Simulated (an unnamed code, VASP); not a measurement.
## AlN in VASP and in the unnamed code

```xyz
8
Lattice="-1.6378 2.8368 0.0000 0.0000 0.0000 4.1006 4.9135 2.8368 0.0000" Properties=species:S:1:pos:R:3 pbc="T T T"
Al    0.1240    1.6432    3.0755
Al    1.6378    4.7280    3.0755
Al    1.6378    0.9456    1.0252
Al    3.2757    3.7824    1.0252
N     0.0000    1.8912    1.0252
N     1.6378    4.7280    1.0252
N     1.6378    0.9456    3.0755
N     3.2757    3.7824    3.0755
```

Alike in both runs: task single point; functional LDA; k mesh 8 × 6 × 4; occupations gaussian, width 0.05 eV; no spin polarisation.

|  | VASP | unnamed code |
| --- | --- | --- |
| version | VASP 6.6.1 | unnamed code |
| potentials or method | VASP PAW LDA potentials, release 64 (Al, N), cutoff 520 eV | scalar-relativistic, plane waves, PAW |
| valence electrons in the cell | 32 | 32 |

|  | VASP | unnamed code | unnamed code less VASP |
| --- | --- | --- | --- |
| gap on the k mesh at the Fermi level (eV) | 3.52 | 3.51 | -0.007 |
| least direct gap on the mesh (eV) | 3.52 | 3.51 | -0.007 |
| pressure (GPa) | 4.1 | 3.4 | -0.73 |
| traceless stress, the component that is largest in VASP (GPa) | 8.44 | 8.12 | -0.317 |
| rms of the force components (eV/Å) | 1.538 | 1.508 | -0.0302 |

LDA's correlation is that of Perdew and Zunger in VASP and of Perdew and Wang (1992) in the unnamed code. Atom by atom the forces differ by 0.031 eV/Å (rms over components).

Time and hardware:

|  | VASP | unnamed code |
| --- | --- | --- |
| wall time | not given | 10 s |
| run on | 1 core | 2 threads |
| processor | Intel Xeon 6975P-C (Granite Rapids) | Arm Neoverse N1 |
| launch command | `mpirun -np 1 vasp_std > vasp.out` | `dft run input.yaml --threads 2 --pin off --max-ram 4096MiB --backend cpu --events-out ev --progress --plain --runs-dir out` |

Each time is that of a single run on a host shared with other jobs, which can slow it. A time includes anything else that the run computed. The unnamed code was a development build. These times show the scale of the cost.
